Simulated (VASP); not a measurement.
Here is a VASP 6.6.1 calculation.

The input INCAR:

```
SYSTEM = Y2Se
PREC = Accurate ; ENCUT = 500
EDIFF = 1E-7 ; ISMEAR = 0
SIGMA = 0.2 ; LREAL = .False.
LASPH = .True. ; NELM = 120
ALGO = Normal ; ISIF = 3
LWAVE = .False. ; LCHARG = .False.
GGA = PE ; IBRION = 2
NSW = 36 ; EDIFFG = -0.08
GGA_COMPAT = .False. ; NELMIN = 4
```

Contents of KPOINTS:

```
Automatic mesh
0
Gamma
  4 4 6
  0 0 0
```

File POSCAR:

```
Y2Se
1.0
    5.3050884000      0.0000000000      0.0000000000
   -2.6525442000      4.5943413200      0.0000000000
    0.0000000000      0.0000000000      3.1538328800
Y Se
2 1
Direct
    0.6666666700      0.3333333300      0.5000000000
    0.3333333300      0.6666666700      0.5000000000
    0.0000000000      0.0000000000      0.0000000000
```

Potentials or basis: VASP PAW PBE potentials, release 64 (Y_sv, Se).

Run with:

```bash
$ cat potpaw_PBE.64/Y_sv/POTCAR potpaw_PBE.64/Se/POTCAR > POTCAR
$ mpirun -np 1 vasp_std > vasp.out
```

Q: What does it give for the relaxed cell?

A: a = 5.193 Å, b = 5.193 Å, c = 3.339 Å, α = 90.00°, β = 90.00°, γ = 120.00°.

Q: What does it give for the band gap on the k mesh?

A: Zero (bands 14 and 15 overlap by 0.54 eV).

Q: What does it give for the relaxed volume?

A: 26.00 Å³/atom.

Q: Predict the space group after relaxing (to 0.1 Å).

A: P6/mmm (No. 191).

Stress tensor (GPa, compression positive):
```
-0.03  0.00  0.00
 0.00 -0.03  0.00
 0.00  0.00  0.17
```

Time and hardware: the PBE cell relaxation behind this (3 atoms in its input) took 1.8 min on one MPI rank of Intel Xeon 8481C. The host was shared with other jobs.
